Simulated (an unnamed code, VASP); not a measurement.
Fe in VASP and in the unnamed code

```xyz
5
Lattice="4.0041 0.0000 0.0000 -2.0021 3.4677 0.0000 0.0000 0.0000 19.2694" Properties=species:S:1:pos:R:3 pbc="T T T"
Fe    3.0031    0.5779    8.0892
Fe   -1.0010    2.8897    8.8865
Fe    1.0010    1.7338    9.6347
Fe    3.0031    0.5779   10.3829
Fe   -1.0010    2.8897   11.1802
```

Alike in both runs: task single point; functional PBE; k mesh 11 × 11 × 1; occupations fermi-dirac, width 0.1 eV; collinear spin.

|  | VASP | unnamed code |
| --- | --- | --- |
| version | VASP 6.6.1 | unnamed code |
| potentials or method | VASP PAW PBE potentials, release 64 (Fe) | scalar-relativistic |
| plane-wave cutoff (eV) | 520 | 1225 |
| valence electrons in the cell | 40 | 80 |

|  | VASP | unnamed code | unnamed code less VASP |
| --- | --- | --- | --- |
| rms of the force components (eV/Å) | 0.008 | 0.002 | -0.0062 |
| net moment per atom (μB) | 2.66 | 2.65 | -0.010 |
| size of the moment on the site where the two differ most (μB) | 2.86 | 2.79 | -0.068 |

Site moments also hang on the region over which each program counts them. Atom by atom the forces differ by 0.010 eV/Å (rms over components). The functional is the same, so the differences come from potentials, cutoffs and numerics. VASP's potentials hold 40 valence electrons a cell and the unnamed code's 80, so a difference there can come from the potentials and not from the codes.

How long it took:

|  | VASP | unnamed code |
| --- | --- | --- |
| wall time | not given | 249 s |
| run on | 1 core | 3 threads |
| processor | Intel Xeon 6975P-C (Granite Rapids) | Arm Neoverse N1 |
| launch command | `mpirun -np 1 vasp_std > vasp.out` | `dft run input.yaml --threads 3 --pin off --max-ram 9216MiB --backend cpu --events-out ev --progress --plain --runs-dir out` |

Each run was timed once on a host shared with other jobs, which can slow it. A time includes anything else that the run computed. The unnamed code was a development build. These times show the scale of the cost.
